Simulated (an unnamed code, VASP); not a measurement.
Two plane-wave programs on Ti20Si

```xyz
21
Lattice="5.7724 0.0000 0.0000 -2.8862 4.9990 0.0000 0.0000 0.0000 26.5137" Properties=species:S:1:pos:R:3 pbc="T T T"
Ti    1.4431    0.8332    4.0000
Ti    0.0000    3.3327    4.0000
Ti    4.3293    0.8332    4.0000
Ti    2.8862    3.3327    4.0000
Ti    0.0000    1.6663    6.2870
Ti   -1.4431    4.1658    6.2870
Ti    2.8862    1.6663    6.2870
Ti    1.4431    4.1658    6.2870
Ti    1.4431    0.8332    8.6075
Ti    0.0000    3.3327    8.6075
Ti    4.3293    0.8332    8.6075
Ti    2.8862    3.3327    8.6075
Ti    0.0000    1.6663   10.9528
Ti   -1.4431    4.1658   10.9528
Ti    2.8862    1.6663   10.9528
Ti    1.4431    4.1658   10.9528
Ti    1.4431    0.8332   13.1137
Ti    0.0000    3.3327   13.1137
Ti    4.3293    0.8332   13.1137
Ti    2.8862    3.3327   13.1137
Si    1.4431    2.4995   15.9137
```

Alike in both runs: task single point; functional PBE; dispersion D3(BJ); k mesh 6 × 6 × 1; occupations gaussian, width 0.1 eV; no spin polarisation.

|  | VASP | unnamed code |
| --- | --- | --- |
| version | VASP 6.6.1 | unnamed code |
| potentials or method | VASP PAW PBE potentials, release 64 (Ti_sv, Si) | scalar-relativistic, plane waves, PAW |
| plane-wave cutoff (eV) | 450 | 420 |
| valence electrons in the cell | 244 | 244 |

VASP gave:

- gap on the k mesh at the Fermi level (eV): none
- rms of the force components (eV/Å): 0.429

Task: Which values does the unnamed code return?

Result: gap on the k mesh at the Fermi level (eV): none; rms of the force components (eV/Å): 0.430.

Atom by atom the forces differ by 0.005 eV/Å (rms over components). A gap of «none» marks a metal or a gap that the smearing closes.

Cost of the runs:

|  | VASP | unnamed code |
| --- | --- | --- |
| wall time | not given | 22 s |
| run on | 4 cores (one MPI rank each) | 4 threads |
| processor | Intel Xeon Platinum 8259CL (Skylake/Cascade Lake) | Intel Xeon Platinum 8375C (Ice Lake) |
| launch command | `mpirun -np 4 vasp_std > vasp.out` | `dft run input.yaml --threads 4 --pin off --max-ram 12288MiB --backend cpu --events-out ev --progress --plain --runs-dir out` |

Each run was timed once on a host shared with other jobs, which can slow it. A run may also have computed things that aren't shown. The unnamed code was a development build.
